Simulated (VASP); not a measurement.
# MgO (Fm-3m) in VASP: a series of runs, part 2 of 2

VASP 6.6.1. The steps go on from the part before.

**3. Single point, PBE**

File INCAR:

```
ALGO     = Normal         # electronic algorithm
EDIFF    = 1E-6           # SCF threshold, eV
ENCUT    = 840            # plane-wave cutoff, eV
GGA      = PE             # functional
GGA_COMPAT= F            
ISIF     = 2              # what is computed and relaxed
ISMEAR   = 1              # smearing method
LASPH    = T              # aspherical terms in the spheres
LCHARG   = F              # write CHGCAR
LREAL    = F              # projectors in reciprocal space
LWAVE    = F              # write WAVECAR
NBANDS   = 15             # bands
NELM     = 120            # most SCF steps
PREC     = Accurate       # precision mode
SIGMA    = 0.05           # smearing width, eV
```

File KPOINTS:

```
k-points
0
Gamma
  9 9 9
```

File POSCAR:

```
MgO
1.0
    0.0000000000      2.1130000000      2.1130000000
    2.1130000000      0.0000000000      2.1130000000
    2.1130000000      2.1130000000      0.0000000000
Mg O
1 1
Direct
    0.0000000000      0.0000000000      0.0000000000
    0.5000000000      0.5000000000      0.5000000000
```

Potentials or basis: VASP PAW PBE potentials, release 64 (Mg_sv, O).

Run with:

```console
cat potpaw_PBE.64/Mg_sv/POTCAR potpaw_PBE.64/O/POTCAR > POTCAR
mpirun -np 1 vasp_std > vasp.out
```

OUTCAR:

```text
EDIFF = 1E-6
   ENCUT = 840
   GGA = PE
   ISIF = 2
   ISMEAR = 1
   LASPH = T
   LREAL = F
   NELM = 120
   PREC = Accurate

 ion  position               nearest neighbor table
   1  0.000  0.000  0.000-   2 2.11   2 2.11   2 2.11   2 2.11   2 2.11   2 2.11
   2  0.500  0.500  0.500-   1 2.11   1 2.11   1 2.11   1 2.11   1 2.11   1 2.11

  LATTYP: Found a face centered cubic cell.
 ALAT       =     4.2260000000

  Lattice vectors:

 A1 = (   0.0000000000,   2.1130000000,   2.1130000000)
 A2 = (   2.1130000000,   0.0000000000,   2.1130000000)
 A3 = (   2.1130000000,   2.1130000000,   0.0000000000)

Analysis of symmetry for initial positions (statically):
=====================================================================
 Subroutine PRICEL returns:
 Original cell was already a primitive cell.

 Routine SETGRP: Setting up the symmetry group for a
 face centered cubic supercell.

 Subroutine GETGRP returns: Found 48 space group operations
 (whereof 48 operations were pure point group operations)
 out of a pool of 48 trial point group operations.

The static configuration has the point symmetry O_h .

Analysis of symmetry for dynamics (positions and initial velocities):
=====================================================================
 Subroutine PRICEL returns:
 Original cell was already a primitive cell.

 Routine SETGRP: Setting up the symmetry group for a
 face centered cubic supercell.

 Subroutine GETGRP returns: Found 48 space group operations
 (whereof 48 operations were pure point group operations)
 out of a pool of 48 trial point group operations.

The dynamic configuration has the point symmetry O_h .

 Subroutine INISYM returns: Found 48 space group operations
 (whereof 48 operations are pure point group operations),
 and found     1 'primitive' translations

----------------------------------------------------------------------------------------

                                     Primitive cell

  volume of cell :      18.8681

[... 117 lines left out ...]
   LEPSILON=     F    determine dielectric tensor
   LRPA    =     F    only Hartree local field effects (RPA)
 non-spin polarized calculation
 Methfessel and Paxton  Order N= 1 SIGMA  =   0.05
  energy-cutoff  :      840.00
  volume of cell :       18.87
 maximum number of plane-waves:      1053
   NGX = 15   NGY = 15   NGZ = 15

 number of electron      15.9999996 magnetization

 Free energy of the ion-electron system (eV)
  ---------------------------------------------------
  ext. energy  EPLUGINS =         0.00000000
  ---------------------------------------------------
  free energy    TOTEN  =       -11.87991884 eV

  energy without entropy =      -11.87993698  energy(sigma->0) =      -11.87992489

 E-fermi :   2.8849     XC(G=0): -11.3413

 val. band max:        2.8445491402   @ k =   0.0000   0.0000   0.0000
 cond. band min:       7.4887786460   @ k =   0.0000   0.0000   0.0000
 fundamental gap:      4.6442295058
 Fermi energy:         2.8848777260

 k-point     1 :       0.0000    0.0000    0.0000
  band No.  band energies     occupation
      1     -69.4579      2.00000
      2     -36.1838      2.00000
      3     -36.1838      2.00000
      4     -36.1838      2.00000
      5     -14.3538      2.00000
      6       2.8445      1.98342
      7       2.8445      1.98342
      8       2.8445      1.98342
      9       7.4888      0.00000
     10      18.5942      0.00000
     11      18.5942      0.00000
     12      18.5942      0.00000
     13      22.4810      0.00000
     14      24.2508      0.00000
[... 401 lines left out ...]
      2     -36.2526      2.00000
      3     -36.2108      2.00000
      4     -36.2108      2.00000
      5     -12.8972      2.00000
      6      -1.1014      2.00000
      7       1.5520      2.00000
      8       1.5520      2.00000
      9      12.0590      0.00000
     10      12.7162      0.00000
     11      15.8585      0.00000
     12      21.5982      0.00000
     13      21.5982      0.00000
     14      28.2111      0.00000
     15      29.2170      0.00000

 [... further k-points ...]

------------------------ aborting loop because EDIFF is reached ----------------------------------------

  FORCE on cell =-STRESS in cart. coord.  units (eV):
  Direction    XX          YY          ZZ          XY          YZ          ZX
  --------------------------------------------------------------------------------------
  -------------------------------------------------------------------------------------
  Total        0.3687944      0.3687944      0.3687944     -0.0000000      0.0000000     -0.0000000
  in kB       31.3160109     31.3160109     31.3160109     -0.0000000      0.0000000     -0.0000000
  external PRESSURE =      31.3160109 kB  Pullay stress =       0.0000000 kB

 VOLUME and BASIS-vectors are now :
 -----------------------------------------------------------------------------
  energy-cutoff  :      840.00
  volume of cell :       18.87
      direct lattice vectors                 reciprocal lattice vectors
     0.000000000  2.113000000  2.113000000    -0.236630383  0.236630383  0.236630383
     2.113000000  0.000000000  2.113000000     0.236630383 -0.236630383  0.236630383
     2.113000000  2.113000000  0.000000000     0.236630383  0.236630383 -0.236630383

 POSITION                                       TOTAL-FORCE (eV/Angst)
 -----------------------------------------------------------------------------------
      0.00000      0.00000      0.00000         0.000000     -0.000000      0.000000
      2.11300      2.11300      2.11300        -0.000000      0.000000     -0.000000
 -----------------------------------------------------------------------------------
    total drift:                                0.000000      0.000000      0.000000

  FREE ENERGIE OF THE ION-ELECTRON SYSTEM (eV)
  ---------------------------------------------------
  free  energy   TOTEN  =       -11.8799188397 eV

  energy  without entropy=      -11.8799369789  energy(sigma->0) =      -11.87992489
```

OSZICAR:

```text
N       E                     dE             d eps       ncg     rms          rms(c)
DAV:   1     0.161975980267E+03    0.16198E+03   -0.13260E+04  1050   0.176E+03
DAV:   2    -0.765010623162E+01   -0.16963E+03   -0.16052E+03  1225   0.445E+02
DAV:   3    -0.133682750477E+02   -0.57182E+01   -0.56864E+01  1377   0.788E+01
DAV:   4    -0.134795449841E+02   -0.11127E+00   -0.11128E+00  1183   0.103E+01
DAV:   5    -0.134819100556E+02   -0.23651E-02   -0.23651E-02  1330   0.131E+00    0.861E+00
DAV:   6    -0.119037399124E+02    0.15782E+01   -0.26015E+00  1106   0.148E+01    0.284E+00
DAV:   7    -0.118909201150E+02    0.12820E-01   -0.13477E-01  1260   0.343E+00    0.173E+00
DAV:   8    -0.118808052723E+02    0.10115E-01   -0.38177E-02  1274   0.223E+00    0.330E-01
DAV:   9    -0.118797279452E+02    0.10773E-02   -0.35012E-03  1211   0.546E-01    0.998E-02
DAV:  10    -0.118799280401E+02   -0.20009E-03   -0.28302E-04  1281   0.182E-01    0.482E-02
DAV:  11    -0.118799186916E+02    0.93485E-05   -0.24905E-05  1337   0.499E-02    0.591E-03
DAV:  12    -0.118799188397E+02   -0.14810E-06   -0.57611E-07   966   0.107E-02
   1 F= -.11879919E+02 E0= -.11879925E+02  d E =0.181392E-04
```

stdout:

```text
POSCAR found type information on POSCAR MgO
 POSCAR found :  2 types and       2 ions
 scaLAPACK will be used
 LDA part: xc-table for (Slater+PW92), standard interpolation
 POSCAR, INCAR and KPOINTS ok, starting setup
 FFT: planning ... GRIDC
 FFT: planning ... GRID_SOFT
 FFT: planning ... GRID
 WAVECAR not read
 entering main loop
```

It took 17 s on 1 thread of Intel Xeon Platinum 8259CL at 2.50GHz (Skylake/Cascade Lake), shared host; peak memory 0.16 GiB.

What came out:

```yaml
Free_energy: -11.8799 eV
Pressure: 3.1 GPa
Band_gap_on_the_k_mesh: 4.64 eV
```

Levels at points of the mesh, in eV from the valence-band top:
```tsv
k point	band 4	band 5	band 6	band 7	band 8	band 9	band 10	band 11	band 12	band 13
(0.00, 0.00, 0.00)	-39.03	-17.20	0.00	0.00	0.00	4.64	15.75	15.75	15.75	19.64
```

Caveat: the cell stands under pressure. PBE gaps usually lie below the measured ones, often by a third to a half.
